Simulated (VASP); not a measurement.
# Ga (Cmcm) in VASP: single point with r2SCAN

Aim: the single point of Ga with r2SCAN.

All numbers are computed with VASP 6.6.1; they aren't measurements. Logs are shortened: lines on timing, memory, paths and dates and some standing lists are left out, and cuts for length are marked.

### 1 The cell of the first run

It takes space group Cmcm (No. 63, orthorhombic). The conventional cell has a = 3.061 Å, b = 8.583 Å, c = 2.844 Å, α = 90.00°, β = 90.00°, γ = 90.00°. Ga (site symmetry m2m) has 10 Ga at 2.69 to 3.06 Å within 3.5 Å.

### 2 Single point, r2SCAN

Contents of POSCAR:

```
Ga
1.0
    1.5307174284     -4.2912871354      0.0000000000
    1.5307174284      4.2912871354      0.0000000000
    0.0000000000      0.0000000000      2.8444952488
Ga
2
Direct
    0.8670000000      0.1330000000      0.2500000000
    0.1330000000      0.8670000000      0.7500000000
```

Contents of INCAR.step1:

```
SYSTEM = Ga
  PREC = Accurate
  ENCUT = 520
  ISMEAR = 0
  SIGMA = 0.15
  LREAL = .FALSE.
  LASPH = .TRUE.
  NELM = 60
  NBANDS = 20
  GGA = PE
  ALGO = Normal
  EDIFF = 1E-4
  LWAVE = .TRUE.
  LCHARG = .FALSE.
```

Contents of INCAR.step2:

```
SYSTEM = Ga
  PREC = Accurate
  ENCUT = 520
  EDIFF = 1E-6
  ISMEAR = 0
  SIGMA = 0.15
  LREAL = .FALSE.
  LASPH = .TRUE.
  NELM = 60
  ALGO = Normal
  ISIF = 2
  LWAVE = .FALSE.
  LCHARG = .TRUE.
  METAGGA = R2SCAN
  LMIXTAU = .TRUE.
  LELF = .TRUE.
  LVHAR = .TRUE.
  NBANDS = 20
  ISTART = 1
```

Contents of KPOINTS:

```
regular mesh
0
G
  20 20 16
  0 0 0
```

Potentials or basis: VASP PAW PBE potentials, release 64 (Ga_d).

Command:

```sh
> cat potpaw_PBE.64/Ga_d/POTCAR > POTCAR
> cp INCAR.step1 INCAR
> mpirun -np 1 vasp_std > vasp.out
> cp INCAR.step2 INCAR
> mpirun -np 1 vasp_std > vasp.out
```

OUTCAR:

```text
SYSTEM = Ga
   PREC = Accurate
   ENCUT = 520
   EDIFF = 1E-6
   ISMEAR = 0
   LREAL = .FALSE.
   LASPH = .TRUE.
   NELM = 60
   ISIF = 2
   METAGGA = R2SCAN
   ISTART = 1

 ion  position               nearest neighbor table
   1  0.867  0.133  0.250-   2 2.69   2 2.69   2 2.90   2 2.90   2 2.90   2 2.90
   2  0.133  0.867  0.750-   1 2.69   1 2.69   1 2.90   1 2.90   1 2.90   1 2.90

  LATTYP: Found a base centered orthorhombic cell.
 ALAT       =     3.0614348568
 B/A-ratio  =     2.8034482758
 C/A-ratio  =     0.9291379310

  Lattice vectors:

 A1 = (   1.5307174284,  -4.2912871354,   0.0000000000)
 A2 = (   1.5307174284,   4.2912871354,   0.0000000000)
 A3 = (   0.0000000000,   0.0000000000,   2.8444952488)

Analysis of symmetry for initial positions (statically):
=====================================================================
 Subroutine PRICEL returns:
 Original cell was already a primitive cell.

 Routine SETGRP: Setting up the symmetry group for a
 base centered orthorhombic supercell.

 Subroutine GETGRP returns: Found  8 space group operations
 (whereof  4 operations were pure point group operations)
 out of a pool of  8 trial point group operations.

The static configuration has the point symmetry C_2h.
 The point group associated with its full space group is D_2h.

Analysis of symmetry for dynamics (positions and initial velocities):
=====================================================================
 Subroutine PRICEL returns:
 Original cell was already a primitive cell.

 Routine SETGRP: Setting up the symmetry group for a
 base centered orthorhombic supercell.

 Subroutine GETGRP returns: Found  8 space group operations
 (whereof  4 operations were pure point group operations)
 out of a pool of  8 trial point group operations.

The dynamic configuration has the point symmetry C_2h.
 The point group associated with its full space group is D_2h.

 Subroutine INISYM returns: Found  8 space group operations
 (whereof  4 operations are pure point group operations),
 and found     1 'primitive' translations

----------------------------------------------------------------------------------------

                                     Primitive cell

  volume of cell :      37.3695

  direct lattice vectors                    reciprocal lattice vectors
     1.530717428 -4.291287135  0.000000000     0.326644220 -0.116515158  0.000000000
     1.530717428  4.291287135  0.000000000     0.326644220  0.116515158  0.000000000
     0.000000000  0.000000000  2.844495249     0.000000000  0.000000000  0.351556221

[... 76 lines left out ...]
   ICHARG =      0    charge: 1-file 2-atom 10-const
   ISPIN  =      1    spin polarized calculation?
   LNONCOLLINEAR =      F non collinear calculations
   LSORBIT =      F    spin-orbit coupling
   LASPH  =      T    aspherical Exc in radial PAW
   ENCUT  =  520.0 eV  38.22 Ry    6.18 a.u.   8.47  8.47  5.29*2*pi/ulx,y,z
   NELM   =     60;   NELMIN=  2; NELMDL=  0     # of ELM steps
   EDIFF  = 0.1E-05   stopping-criterion for ELM
   LREAL  =      F    real-space projection
   EDIFFG = 0.1E-04   stopping-criterion for IOM
   NSW    =      0    number of steps for IOM
   IBRION =     -1    ionic relax: 0-MD 1-quasi-New 2-CG
   NFREE  =      0    steps in history (QN), initial steepest desc. (CG)
   ISIF   =      2    stress and relaxation
   ISYM   =      2    0-nonsym 1-usesym 2-fastsym
   POTIM  = 0.5000    time-step for ionic-motion
   TEBEG  =    0.0;   TEEND  =   0.0 temperature during run
   PSTRESS=    0.0 pullay stress
   NELECT =      26.0000    total number of electrons
   NUPDOWN=      -1.0000    fix difference up-down
   EMIN   =  10.00;   EMAX   =-10.00  energy-range for DOS
   EFERMI =   0.00;   METHOD = LEGACY
   ISMEAR =     0;   SIGMA  =   0.15  broadening in eV -4-tet -1-fermi 0-gaus
   EFERMI_NEDOS =   21; number of points for ismear=-14 and -15
   IALGO  =     38    algorithm
   IMIX   =      4    mixing-type and parameters
     AMIX     =   0.40;   BMIX     =  1.00
     AMIX_MAG =   1.60;   BMIX_MAG =  1.00
  volume/ion in A,a.u.               =      18.68       126.09
  Fermi-wavevector in a.u.,A,eV,Ry     =   1.450641  2.741314 28.631555  2.104360
  Thomas-Fermi vector in A             =   2.568230
   LORBIT       =      0    0 simple, 1 ext, 2 COOP (PROOUT), +10 PAW based schemes
   METAGGA = R2SCAN    functional components
   LHFCALC =     F    Hartree Fock is set to
   AEXX    =    0.0000 exact exchange contribution
   IVDW    =     0    specifies the selected vdW correction
   LEPSILON=     F    determine dielectric tensor
   LRPA    =     F    only Hartree local field effects (RPA)
 non-spin polarized calculation
 Gauss-broadening in eV      SIGMA  =   0.15
  energy-cutoff  :      520.00
  volume of cell :       37.37
 maximum number of plane-waves:      1030
 NGX is ok and might be reduce to    36

 number of electron      26.0000011 magnetization

 Free energy of the ion-electron system (eV)
  ---------------------------------------------------
  ext. energy  EPLUGINS =         0.00000000
  ---------------------------------------------------
  free energy    TOTEN  =       -22.60135777 eV

  energy without entropy =      -22.59226424  energy(sigma->0) =      -22.59681100

 E-fermi :   5.5888     XC(G=0): -12.1157

 val. band max:        5.5841446866   @ k =   0.5000   0.0000   0.4375
 cond. band min:       5.5922338949   @ k =   0.3500   0.0500   0.2500
 fundamental gap:      0.0080892084
 Fermi energy:         5.5887952463

 k-point     1 :       0.0000    0.0000    0.0000
  band No.  band energies     occupation
      1     -10.2345      2.00000
      2     -10.0810      2.00000
      3     -10.0423      2.00000
      4     -10.0235      2.00000
      5      -9.9160      2.00000
      6      -9.9076      2.00000
[... 541 lines left out ...]
     19      18.8973      0.00000
     20      21.2227      0.00000

 [... further k-points ...]
[... 5 lines left out ...]
  --------------------------------------------------------------------------------------
  -------------------------------------------------------------------------------------
  Total       -0.8980067      0.2455461      0.5088398      0.0000000     -0.0000000      0.0000000
  in kB      -38.5010282     10.5275148     21.8159372      0.0000000     -0.0000000      0.0000000
  external PRESSURE =      -2.0525254 kB  Pullay stress =       0.0000000 kB

 VOLUME and BASIS-vectors are now :
 -----------------------------------------------------------------------------
  energy-cutoff  :      520.00
  volume of cell :       37.37
      direct lattice vectors                 reciprocal lattice vectors
     1.530717428 -4.291287135  0.000000000     0.326644220 -0.116515158  0.000000000
     1.530717428  4.291287135  0.000000000     0.326644220  0.116515158  0.000000000
     0.000000000  0.000000000  2.844495249     0.000000000  0.000000000  0.351556221

 POSITION                                       TOTAL-FORCE (eV/Angst)
 -----------------------------------------------------------------------------------
      1.53072     -3.14980      0.71112         0.000000      0.332031      0.000000
      1.53072      3.14980      2.13337         0.000000     -0.332031      0.000000
 -----------------------------------------------------------------------------------
    total drift:                                0.000000     -0.000000     -0.000000

  FREE ENERGIE OF THE ION-ELECTRON SYSTEM (eV)
  ---------------------------------------------------
  free  energy   TOTEN  =       -22.6013577678 eV

  energy  without entropy=      -22.5922642390  energy(sigma->0) =      -22.59681100
```

OUTCAR.step1:

```text
SYSTEM = Ga
   PREC = Accurate
   ENCUT = 520
   ISMEAR = 0
   LREAL = .FALSE.
   LASPH = .TRUE.
[... 778 lines left out ...]
      1.53072     -3.14980      0.71112         0.000000      0.285088     -0.000000
      1.53072      3.14980      2.13337         0.000000     -0.285088      0.000000
 -----------------------------------------------------------------------------------
    total drift:                                0.000000     -0.000000     -0.000000

  FREE ENERGIE OF THE ION-ELECTRON SYSTEM (eV)
  ---------------------------------------------------
  free  energy   TOTEN  =        -5.6885056480 eV

  energy  without entropy=       -5.6792954956  energy(sigma->0) =       -5.68390057
```

OSZICAR.step1:

```text
N       E                     dE             d eps       ncg     rms          rms(c)
DAV:   1     0.131370889197E+03    0.13137E+03   -0.13204E+04 42168   0.246E+03
DAV:   2     0.570290959278E+01   -0.12567E+03   -0.12255E+03 41136   0.384E+02
DAV:   3    -0.557347394699E+01   -0.11276E+02   -0.11211E+02 44976   0.943E+01
DAV:   4    -0.574294993225E+01   -0.16948E+00   -0.16936E+00 45784   0.127E+01
DAV:   5    -0.574581619094E+01   -0.28663E-02   -0.28661E-02 45636   0.163E+00    0.137E+00
DAV:   6    -0.570060686426E+01    0.45209E-01   -0.78574E-02 53844   0.472E+00    0.711E-01
DAV:   7    -0.568951078733E+01    0.11096E-01   -0.17832E-02 58700   0.188E+00    0.179E-01
DAV:   8    -0.568848684515E+01    0.10239E-02   -0.26133E-03 43144   0.677E-01    0.209E-02
DAV:   9    -0.568850564797E+01   -0.18803E-04   -0.11272E-04 33424   0.121E-01
   1 F= -.56885056E+01 E0= -.56839006E+01  d E =-.921015E-02
```

Wall time 68 min (1 thread of Oxide Virtual Turin-like, shared host); peak memory 0.63 GiB.

What came out:

```
Free energy            : -22.6014 eV
Pressure               : -0.2 GPa
Largest force          : 0.332 eV/Å
Band gap on the k mesh : zero (bands 13 and 14 overlap by 8.72 eV)
```

Forces in eV/Å, atoms in the order of the input:
```
Ga   0.000  0.332  0.000
Ga   0.000 -0.332  0.000
```

Caveat: the stress differs along the axes, from -4 to 2 GPa; the PAW data sets were made with another functional, which shifts forces and pressure a little.
